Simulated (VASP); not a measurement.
Here is a VASP 6.6.1 calculation.

INCAR

```
PREC = Accurate
ENCUT = 520
EDIFF = 1E-7
ISMEAR = 0
SIGMA = 0.15
LREAL = False
LASPH = True
NELM = 100
ALGO = Normal
ISIF = 2
LWAVE = False
LCHARG = True
LELF = True
LVHAR = True
NBANDS = 26
```

Contents of KPOINTS:

```
regular mesh
0
Gamma
  14 14 14
```

POSCAR

```
AlCu3
1.0
    0.0000000000      2.8493776294      2.8493776294
    2.8493776294      0.0000000000      2.8493776294
    2.8493776294      2.8493776294      0.0000000000
Al Cu
1 3
Direct
    0.0000000000      0.0000000000      0.0000000000
    0.5000000000      0.5000000000      0.5000000000
    0.2500000000      0.2500000000      0.2500000000
    0.7500000000      0.7500000000      0.7500000000
```

Potentials or basis: VASP PAW LDA potentials, release 64 (Al, Cu).

Launch:

```sh
$ cat potpaw_LDA.64/Al/POTCAR potpaw_LDA.64/Cu/POTCAR > POTCAR
$ mpirun -np 1 vasp_std > vasp.out
```

Problem. Predict the band gap on the k mesh.

Solution. Zero (bands 18 and 19 overlap by 6.03 eV).

Problem. Estimate the pressure.

Solution. 0.7 GPa.

The LDA single point behind this (4 atoms in its input) took 2.8 min of wall time on one MPI rank of AMD EPYC 7R13 (Zen 3). The host was shared with other jobs, which can slow a run.
